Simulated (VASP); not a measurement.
# SnO2 in VASP: single point with LDA

Aim: the single point of SnO2 with LDA.

Everything below comes from runs of VASP 6.6.1. Logs are shortened: lines on timing, memory, paths and dates and some standing lists are left out, and cuts for length are marked.

## Step 1: The cell of the first run

The cell holds a slab with vacuum, 3 atoms: a = 3.062 Å, b = 3.062 Å, c = 28.886 Å, α = 90.00°, β = 90.00°, γ = 120.00°.

## Step 2: Single point, LDA

The input, INCAR:

```
PREC = Accurate
ENCUT = 1000
EDIFF = 1E-6
ISMEAR = 0
SIGMA = 0.01
LREAL = False
LASPH = True
NELM = 120
ALGO = Normal
ISIF = 2
LWAVE = False
LCHARG = False
LDIPOL = True
IDIPOL = 3
DIPOL = 0.5 0.5 0.312
NBANDS = 20
GGA_COMPAT = False
NELMDL = -8
```

The input, KPOINTS:

```
Automatic mesh
0
Gamma
  12 12 1
```

The input, POSCAR:

```
SnO2
1.0
    3.0621037128      0.0000000000      0.0000000000
   -1.5310518564      2.6518596043      0.0000000000
    0.0000000000      0.0000000000     28.8864204808
Sn O
1 2
Direct
    0.3333333333      0.6666666667      0.3115650832
    0.6666666667      0.3333333333      0.3533665693
    0.6666666667      0.3333333333      0.2697635971
```

Potentials or basis: VASP PAW LDA potentials, release 64 (Sn_d, O_h).

The run is started by

```bash
cat potpaw_LDA.64/Sn_d/POTCAR potpaw_LDA.64/O_h/POTCAR > POTCAR
mpirun -np 1 vasp_std > vasp.out
```

OUTCAR:

```text
PREC = Accurate
   ENCUT = 1000
   EDIFF = 1E-6
   ISMEAR = 0
   LREAL = False
   LASPH = True
   NELM = 120
   ISIF = 2
   NELMDL = -8

 ion  position               nearest neighbor table
   1  0.333  0.667  0.312-   2 2.14   3 2.14   2 2.14   3 2.14   2 2.14   3 2.14
   2  0.667  0.333  0.353-   1 2.14   1 2.14   1 2.14
   3  0.667  0.333  0.270-   1 2.14   1 2.14   1 2.14

  LATTYP: Found a hexagonal cell.
 ALAT       =     3.0621037128
 C/A-ratio  =     9.4335212619

  Lattice vectors:

 A1 = (   3.0621037128,   0.0000000000,   0.0000000000)
 A2 = (  -1.5310518564,   2.6518596043,   0.0000000000)
 A3 = (   0.0000000000,   0.0000000000,  28.8864204808)

Analysis of symmetry for initial positions (statically):
=====================================================================
 Subroutine PRICEL returns:
 Original cell was already a primitive cell.

 Routine SETGRP: Setting up the symmetry group for a
 hexagonal supercell.

 Subroutine GETGRP returns: Found 12 space group operations
 (whereof  6 operations were pure point group operations)
 out of a pool of 24 trial point group operations.

The static configuration has the point symmetry C_3v.
 The point group associated with its full space group is D_3h.

Analysis of symmetry for dynamics (positions and initial velocities):
=====================================================================
 Subroutine PRICEL returns:
 Original cell was already a primitive cell.

 Routine SETGRP: Setting up the symmetry group for a
 hexagonal supercell.

 Subroutine GETGRP returns: Found 12 space group operations
 (whereof  6 operations were pure point group operations)
 out of a pool of 24 trial point group operations.

The dynamic configuration has the point symmetry C_3v.
 The point group associated with its full space group is D_3h.

 Subroutine INISYM returns: Found 12 space group operations
 (whereof  6 operations are pure point group operations),
 and found     1 'primitive' translations

----------------------------------------------------------------------------------------

                                     Primitive cell

  volume of cell :     234.5655

  direct lattice vectors                    reciprocal lattice vectors
     3.062103713  0.000000000  0.000000000     0.326572871  0.188546935  0.000000000
    -1.531051856  2.651859604  0.000000000     0.000000000  0.377093870  0.000000000
     0.000000000  0.000000000 28.886420481     0.000000000  0.000000000  0.034618343

  length of vectors
     3.062103713  3.062103713 28.886420481     0.377093870  0.377093870  0.034618343
[... 84 lines left out ...]
   ISYM   =      2    0-nonsym 1-usesym 2-fastsym
   POTIM  = 0.5000    time-step for ionic-motion
   TEBEG  =    0.0;   TEEND  =   0.0 temperature during run
   PSTRESS=    0.0 pullay stress
   NELECT =      26.0000    total number of electrons
   NUPDOWN=      -1.0000    fix difference up-down
   EMIN   =  10.00;   EMAX   =-10.00  energy-range for DOS
   EFERMI =   0.00;   METHOD = LEGACY
   ISMEAR =     0;   SIGMA  =   0.01  broadening in eV -4-tet -1-fermi 0-gaus
   EFERMI_NEDOS =   21; number of points for ismear=-14 and -15
   IALGO  =     38    algorithm
   IMIX   =      4    mixing-type and parameters
     AMIX     =   0.40;   BMIX     =  1.00
     AMIX_MAG =   1.60;   BMIX_MAG =  1.00
  volume/ion in A,a.u.               =      78.19       527.64
  Fermi-wavevector in a.u.,A,eV,Ry     =   0.786402  1.486084  8.414223  0.618428
  Thomas-Fermi vector in A             =   1.890933
   LORBIT       =      0    0 simple, 1 ext, 2 COOP (PROOUT), +10 PAW based schemes
   GGA     = CA    functional components
   LHFCALC =     F    Hartree Fock is set to
   AEXX    =    0.0000 exact exchange contribution
   IVDW    =     0    specifies the selected vdW correction
   LEPSILON=     F    determine dielectric tensor
   LRPA    =     F    only Hartree local field effects (RPA)
 non-spin polarized calculation
 Gauss-broadening in eV      SIGMA  =   0.01
  energy-cutoff  :     1000.00
  volume of cell :      234.57
 maximum number of plane-waves:     16938
 NGX is ok and might be reduce to    32
   NGX = 15   NGY = 15   NGZ =149

 dipolmoment           0.000000      0.000000     -0.000000 electrons x Angstroem

 number of electron      26.0000002 magnetization

 dipolmoment           0.000000      0.000000      0.000000 electrons x Angstroem

 Free energy of the ion-electron system (eV)
  ---------------------------------------------------
  ext. energy  EPLUGINS =         0.00000000
  ---------------------------------------------------
  free energy    TOTEN  =       -18.92487542 eV

  energy without entropy =      -18.92487542  energy(sigma->0) =      -18.92487542

 E-fermi :  -6.3748     XC(G=0):  -2.2096

 val. band max:       -6.4213880610   @ k =   0.3333   0.3333   0.0000
 cond. band min:      -5.8555477886   @ k =   0.0000   0.0000   0.0000
 fundamental gap:      0.5658402725
 Fermi energy:        -6.3748367631

 k-point     1 :       0.0000    0.0000    0.0000
  band No.  band energies     occupation
      1     -27.1094      2.00000
      2     -27.1094      2.00000
      3     -27.0610      2.00000
      4     -26.7485      2.00000
      5     -26.7485      2.00000
      6     -25.0080      2.00000
[... 426 lines left out ...]
     19       6.5864      0.00000
     20       7.0879      0.00000

------------------------ aborting loop because EDIFF is reached ----------------------------------------

 vacuum level on the upper side and lower side of the slab       (xc-potential included)        -0.160        -0.160

  FORCE on cell =-STRESS in cart. coord.  units (eV):
  Direction    XX          YY          ZZ          XY          YZ          ZX
  --------------------------------------------------------------------------------------
  -------------------------------------------------------------------------------------
  Total       -0.6372659     -0.6372659      0.0983038      0.0000000      0.0000000      0.0000000
  in kB       -4.3527842     -4.3527842      0.6714547      0.0000000      0.0000000      0.0000000
  external PRESSURE =      -2.6780379 kB  Pullay stress =       0.0000000 kB

 VOLUME and BASIS-vectors are now :
 -----------------------------------------------------------------------------
  energy-cutoff  :     1000.00
  volume of cell :      234.57
      direct lattice vectors                 reciprocal lattice vectors
     3.062103713  0.000000000  0.000000000     0.326572871  0.188546935  0.000000000
    -1.531051856  2.651859604  0.000000000     0.000000000  0.377093870  0.000000000
     0.000000000  0.000000000 28.886420481     0.000000000  0.000000000  0.034618343

 POSITION                                       TOTAL-FORCE (eV/Angst)
 -----------------------------------------------------------------------------------
     -0.00000      1.76791      9.00000         0.000000     -0.000000      0.000000
      1.53105      0.88395     10.20750        -0.000000      0.000000      0.037583
      1.53105      0.88395      7.79250        -0.000000      0.000000     -0.037583
 -----------------------------------------------------------------------------------
    total drift:                                0.000000     -0.000000      0.000002

  FREE ENERGIE OF THE ION-ELECTRON SYSTEM (eV)
  ---------------------------------------------------
  free  energy   TOTEN  =       -18.9248754188 eV

  energy  without entropy=      -18.9248754188  energy(sigma->0) =      -18.92487542

 vacuum level on the upper side and lower side of the slab         2.162         2.162
```

OSZICAR:

```text
N       E                     dE             d eps       ncg     rms          rms(c)
DAV:   1     0.321282493671E+03    0.32128E+03   -0.14932E+04   760   0.174E+03
DAV:   2     0.611417998634E+02   -0.26014E+03   -0.24830E+03  1004   0.334E+02
DAV:   3    -0.179227770692E+02   -0.79065E+02   -0.76961E+02  1144   0.166E+02
DAV:   4    -0.217888084319E+02   -0.38660E+01   -0.38516E+01   988   0.431E+01
[... 13 lines left out ...]
DAV:  18    -0.189248561387E+02   -0.16236E-04   -0.17350E-06   856   0.136E-02    0.173E-03
DAV:  19    -0.189248700069E+02   -0.13868E-04   -0.13070E-06   780   0.781E-03    0.113E-03
DAV:  20    -0.189248728761E+02   -0.28692E-05   -0.19508E-07   812   0.430E-03    0.461E-04
DAV:  21    -0.189248751713E+02   -0.22952E-05   -0.16150E-07   760   0.206E-03    0.329E-04
DAV:  22    -0.189248754188E+02   -0.24755E-06   -0.13546E-08   792   0.975E-04
   1 F= -.18924875E+02 E0= -.18924875E+02  d E =-.303969E-13
```

Run time: 5.3 min. Hardware: 1 thread of Intel Xeon Platinum 8259CL at 2.50GHz (Skylake/Cascade Lake), shared host; peak memory 0.58 GiB.

What came out:

```yaml
Free_energy: -18.9249 eV
Largest_force: 0.038 eV/Å
Band_gap_on_the_k_mesh: 0.57 eV (least direct gap 1.30 eV)
```

Forces in eV/Å, atoms in the order of the input:
```
Sn   0.000  0.000  0.000
O    0.000  0.000  0.038
O    0.000  0.000 -0.038
```

Caveat: semilocal functionals underestimate gaps, and a narrow one can read as zero; spin-orbit coupling is left out, which moves the levels of the heavy elements.
